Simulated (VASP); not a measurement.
# Ge2Sb2Te in VASP: notebook, part 2 of 3

VASP 6.6.1. The steps go on from the part before.

### 3 Single point, PBE

This run uses another cell than the first one, of 26.72 Å³/atom.

INCAR

```
SYSTEM = Ge2Sb2Te
PREC = Accurate ; ENCUT = 520
EDIFF = 1E-6 ; ISMEAR = 0
SIGMA = 0.1 ; LREAL = .False.
LASPH = .True. ; NELM = 100
ALGO = Normal ; ISIF = 2
LWAVE = .False. ; LCHARG = .False.
GGA = PE ; NBANDS = 30
```

KPOINTS

```
Automatic mesh
0
Gamma
  4 4 4
  0 0 0
```

POSCAR

```
Ge2Sb2Te
1.0
    0.0000000000      2.9651177973      7.5724499193
    2.9753915142      0.0000000000      7.5724499193
    2.9753915142      2.9651177973      0.0000000000
Ge Sb Te
2 2 1
Direct
    0.4096164722      0.4096164722      0.5903835278
    0.5903835278      0.5903835278      0.4096164722
    0.7500000000      0.7500000000      0.7500000000
    0.2500000000      0.2500000000      0.2500000000
    0.0000000000      0.0000000000      0.0000000000
```

Potentials or basis: VASP PAW PBE potentials, release 64 (Ge_d, Sb, Te).

Started as:

```sh
> cat potpaw_PBE.64/Ge_d/POTCAR potpaw_PBE.64/Sb/POTCAR potpaw_PBE.64/Te/POTCAR > POTCAR
> mpirun -np 1 vasp_std > vasp.out
```

OUTCAR:

```text
SYSTEM = Ge2Sb2Te
   PREC = Accurate
   ENCUT = 520
   EDIFF = 1E-6
   ISMEAR = 0
   LREAL = .False.
   LASPH = .True.
   NELM = 100
   ISIF = 2
   GGA = PE

 ion  position               nearest neighbor table
   1  0.410  0.410  0.590-   2 2.74   4 3.20   4 3.20   3 3.20   3 3.20   5 3.27   5 3.27   5 3.28
                             5 3.28
   2  0.590  0.590  0.410-   1 2.74   4 3.20   4 3.20   3 3.20   3 3.20   5 3.27   5 3.27   5 3.28
                             5 3.28
   3  0.750  0.750  0.750-   4 2.97   4 2.97   4 2.98   4 2.98   1 3.20   1 3.20   2 3.20   2 3.20

   4  0.250  0.250  0.250-   3 2.97   3 2.97   3 2.98   3 2.98   1 3.20   2 3.20   2 3.20   1 3.20

   5  0.000  0.000  0.000-   2 3.27   2 3.27   1 3.27   1 3.27   2 3.28   1 3.28   1 3.28   2 3.28

  LATTYP: Found a face centered orthorhombic cell.
 ALAT       =     5.9302355946
 B/A-ratio  =     1.0034648596
 C/A-ratio  =     2.5538445475

  Lattice vectors:

 A1 = (   2.9753915142,   0.0000000000,  -7.5724499193)
 A2 = (   0.0000000000,   2.9651177973,  -7.5724499193)
 A3 = (   2.9753915142,   2.9651177973,   0.0000000000)

Analysis of symmetry for initial positions (statically):
=====================================================================
 Subroutine PRICEL returns:
 Original cell was already a primitive cell.

 Routine SETGRP: Setting up the symmetry group for a
 face centered orthorhombic supercell.

 Subroutine GETGRP returns: Found  8 space group operations
 (whereof  8 operations were pure point group operations)
 out of a pool of  8 trial point group operations.

The static configuration has the point symmetry D_2h.

Analysis of symmetry for dynamics (positions and initial velocities):
=====================================================================
 Subroutine PRICEL returns:
 Original cell was already a primitive cell.

 Routine SETGRP: Setting up the symmetry group for a
 face centered orthorhombic supercell.

 Subroutine GETGRP returns: Found  8 space group operations
 (whereof  8 operations were pure point group operations)
 out of a pool of  8 trial point group operations.

The dynamic configuration has the point symmetry D_2h.

 Subroutine INISYM returns: Found  8 space group operations
 (whereof  8 operations are pure point group operations),
 and found     1 'primitive' translations

----------------------------------------------------------------------------------------

                                     Primitive cell

  volume of cell :     133.6142

  direct lattice vectors                    reciprocal lattice vectors
     0.000000000  2.965117797  7.572449919    -0.168045112  0.168627365  0.066028829
     2.975391514  0.000000000  7.572449919     0.168045112 -0.168627365  0.066028829
     2.975391514  2.965117797  0.000000000     0.168045112  0.168627365 -0.066028829

  length of vectors
     8.132276516  8.136028051  4.200580700     0.247050914  0.247050914  0.247050914

  position of ions in fractional coordinates (direct lattice)
     0.409616472  0.409616472  0.590383528
     0.590383528  0.590383528  0.409616472
     0.750000000  0.750000000  0.750000000
     0.250000000  0.250000000  0.250000000
     0.000000000  0.000000000  0.000000000

  ion indices of the primitive-cell ions
   primitive index   ion index
                 1           1
[... 30 lines left out ...]

 Following reciprocal coordinates:
            Coordinates               Weight
  0.000000  0.000000  0.000000      1.000000
  0.250000  0.000000  0.000000      8.000000
  0.500000  0.000000  0.000000      4.000000
  0.250000  0.250000  0.000000      2.000000
  0.500000  0.250000  0.000000      8.000000
 -0.250000  0.250000  0.000000      4.000000
[... 10 lines left out ...]
 -0.250000  0.250000  0.500000      2.000000
  0.000000  0.500000  0.500000      1.000000
   k-points           NKPTS =     18   k-points in BZ     NKDIM =     18   number of bands    NBANDS=     30
   number of dos      NEDOS =    301   number of ions     NIONS =      5
   total plane-waves  NPLWV = 122880
   dimension x,y,z NGX =    60 NGY =   64 NGZ =   32
   dimension x,y,z NGXF=   120 NGYF=  128 NGZF=   64
   ions per type =               2   2   1
   NGX,Y,Z   is equivalent  to a cutoff of  12.27, 13.08, 12.66 a.u.
   NGXF,Y,Z  is equivalent  to a cutoff of  24.53, 26.15, 25.33 a.u.
 SYSTEM =  Ge2Sb2Te
   PREC   = accura    normal or accurate (medium, high low for compatibility)
   ISTART =      0    job   : 0-new  1-cont  2-samecut
   ICHARG =      2    charge: 1-file 2-atom 10-const
   ISPIN  =      1    spin polarized calculation?
   LNONCOLLINEAR =      F non collinear calculations
   LSORBIT =      F    spin-orbit coupling
   LASPH  =      T    aspherical Exc in radial PAW
   ENCUT  =  520.0 eV  38.22 Ry    6.18 a.u.  15.12 15.13  7.81*2*pi/ulx,y,z
   NELM   =    100;   NELMIN=  2; NELMDL= -5     # of ELM steps
   EDIFF  = 0.1E-05   stopping-criterion for ELM
   LREAL  =      F    real-space projection
   EDIFFG = 0.1E-04   stopping-criterion for IOM
   NSW    =      0    number of steps for IOM
   IBRION =     -1    ionic relax: 0-MD 1-quasi-New 2-CG
   NFREE  =      0    steps in history (QN), initial steepest desc. (CG)
   ISIF   =      2    stress and relaxation
   ISYM   =      2    0-nonsym 1-usesym 2-fastsym
   POTIM  = 0.5000    time-step for ionic-motion
   TEBEG  =    0.0;   TEEND  =   0.0 temperature during run
   PSTRESS=    0.0 pullay stress
   NELECT =      44.0000    total number of electrons
   NUPDOWN=      -1.0000    fix difference up-down
   EMIN   =  10.00;   EMAX   =-10.00  energy-range for DOS
   EFERMI =   0.00;   METHOD = LEGACY
   ISMEAR =     0;   SIGMA  =   0.10  broadening in eV -4-tet -1-fermi 0-gaus
   EFERMI_NEDOS =   21; number of points for ismear=-14 and -15
   IALGO  =     38    algorithm
   IMIX   =      4    mixing-type and parameters
     AMIX     =   0.40;   BMIX     =  1.00
     AMIX_MAG =   1.60;   BMIX_MAG =  1.00
  volume/ion in A,a.u.               =      26.72       180.33
  Fermi-wavevector in a.u.,A,eV,Ry     =   1.130511  2.136357 17.389004  1.278056
  Thomas-Fermi vector in A             =   2.267208
   LORBIT       =      0    0 simple, 1 ext, 2 COOP (PROOUT), +10 PAW based schemes
   GGA     = PE    functional components
   LHFCALC =     F    Hartree Fock is set to
   AEXX    =    0.0000 exact exchange contribution
   IVDW    =     0    specifies the selected vdW correction
   LEPSILON=     F    determine dielectric tensor
   LRPA    =     F    only Hartree local field effects (RPA)
 non-spin polarized calculation
 Gauss-broadening in eV      SIGMA  =   0.10
  energy-cutoff  :      520.00
  volume of cell :      133.61
 maximum number of plane-waves:      3615
   NGX = 31   NGY = 31   NGZ = 15

 number of electron      43.9999988 magnetization

 Free energy of the ion-electron system (eV)
  ---------------------------------------------------
  ext. energy  EPLUGINS =         0.00000000
  ---------------------------------------------------
  free energy    TOTEN  =       -19.36935336 eV

  energy without entropy =      -19.36244323  energy(sigma->0) =      -19.36589830

 E-fermi :   6.6054     XC(G=0):  -9.9455

 val. band max:        6.4599814471   @ k =   0.0000   0.2500   0.2500
 cond. band min:       6.6087204259   @ k =   0.5000   0.0000   0.5000
 fundamental gap:      0.1487389787
 Fermi energy:         6.6053602864

 k-point     1 :       0.0000    0.0000    0.0000
  band No.  band energies     occupation
      1     -18.4651      2.00000
      2     -18.4487      2.00000
      3     -18.4453      2.00000
      4     -18.4447      2.00000
      5     -18.4414      2.00000
      6     -18.4367      2.00000
[... 583 lines left out ...]
     29      12.0485      0.00000
     30      13.8387      0.00000

------------------------ aborting loop because EDIFF is reached ----------------------------------------

  FORCE on cell =-STRESS in cart. coord.  units (eV):
  Direction    XX          YY          ZZ          XY          YZ          ZX
  --------------------------------------------------------------------------------------
  -------------------------------------------------------------------------------------
  Total       -0.1408671      0.2430467      0.2410181      0.0000000      0.0000000      0.0000000
  in kB       -1.6891481      2.9143915      2.8900665      0.0000000      0.0000000      0.0000000
  external PRESSURE =       1.3717700 kB  Pullay stress =       0.0000000 kB

 VOLUME and BASIS-vectors are now :
 -----------------------------------------------------------------------------
  energy-cutoff  :      520.00
  volume of cell :      133.61
      direct lattice vectors                 reciprocal lattice vectors
     0.000000000  2.965117797  7.572449919    -0.168045112  0.168627365  0.066028829
     2.975391514  0.000000000  7.572449919     0.168045112 -0.168627365  0.066028829
     2.975391514  2.965117797  0.000000000     0.168045112  0.168627365 -0.066028829

 POSITION                                       TOTAL-FORCE (eV/Angst)
 -----------------------------------------------------------------------------------
      2.97539      2.96512      6.20360        -0.000000     -0.000000      0.018637
      2.97539      2.96512      8.94130        -0.000000     -0.000000     -0.018637
      4.46309      4.44768     11.35867        -0.000000      0.000000     -0.000000
      1.48770      1.48256      3.78622         0.000000     -0.000000      0.000000
      0.00000      0.00000      0.00000        -0.000000     -0.000000      0.000000
 -----------------------------------------------------------------------------------
    total drift:                               -0.000000      0.000000      0.000000

  FREE ENERGIE OF THE ION-ELECTRON SYSTEM (eV)
  ---------------------------------------------------
  free  energy   TOTEN  =       -19.3693533638 eV

  energy  without entropy=      -19.3624432267  energy(sigma->0) =      -19.36589830
```

OSZICAR:

```text
N       E                     dE             d eps       ncg     rms          rms(c)
DAV:   1     0.361418991518E+03    0.36142E+03   -0.19879E+04  1328   0.248E+03
DAV:   2     0.362950459261E+02   -0.32512E+03   -0.31505E+03  1102   0.675E+02
DAV:   3    -0.166212984733E+02   -0.52916E+02   -0.51621E+02  1308   0.154E+02
DAV:   4    -0.193473412266E+02   -0.27260E+01   -0.27126E+01  1268   0.398E+01
DAV:   5    -0.194192912590E+02   -0.71950E-01   -0.71923E-01  1320   0.728E+00    0.520E+00
DAV:   6    -0.193759214178E+02    0.43370E-01   -0.10694E-01  1372   0.222E+00    0.318E+00
DAV:   7    -0.193694015388E+02    0.65199E-02   -0.52623E-02  1332   0.128E+00    0.326E-01
DAV:   8    -0.193691962655E+02    0.20527E-03   -0.54505E-03  1350   0.641E-01    0.156E-01
DAV:   9    -0.193693292862E+02   -0.13302E-03   -0.50703E-04  1380   0.136E-01    0.573E-02
DAV:  10    -0.193693511035E+02   -0.21817E-04   -0.27832E-05  1360   0.345E-02    0.386E-02
DAV:  11    -0.193693540813E+02   -0.29779E-05   -0.60998E-06  1062   0.138E-02    0.431E-03
DAV:  12    -0.193693533638E+02    0.71748E-06   -0.11893E-06   840   0.106E-02
   1 F= -.19369353E+02 E0= -.19365898E+02  d E =-.691014E-02
```

stdout:

```text
POSCAR found type information on POSCAR GeSbTe
 POSCAR found :  3 types and       5 ions
 scaLAPACK will be used
 LDA part: xc-table for (Slater+PW92), standard interpolation
 POSCAR, INCAR and KPOINTS ok, starting setup
 FFT: planning ... GRIDC
 FFT: planning ... GRID_SOFT
 FFT: planning ... GRID
 WAVECAR not read
 entering main loop
```

Wall time 43 s (1 thread of Intel Xeon 6975P-C (Granite Rapids), shared host); peak memory 0.38 GiB.

What came out:

```
Free energy            : -19.3694 eV
Pressure               : 0.1 GPa
Largest force          : 0.019 eV/Å
Band gap on the k mesh : zero (bands 22 and 23 overlap by 1.62 eV)
```

Forces in eV/Å, atoms in the order of the input:
```
Ge   0.000  0.000  0.019
Ge   0.000  0.000 -0.019
Sb   0.000  0.000  0.000
Sb   0.000  0.000  0.000
Te   0.000  0.000  0.000
```

Caveat: the k points lie up to 0.39 Å⁻¹ apart, too coarse for converged energies and pressures of a metal; spin-orbit coupling is left out, which moves the levels of the heavy elements.

(Part 2 of 3 ends here.)

The gap in the log of VASP goes by the Fermi energy; the results here count the filled bands.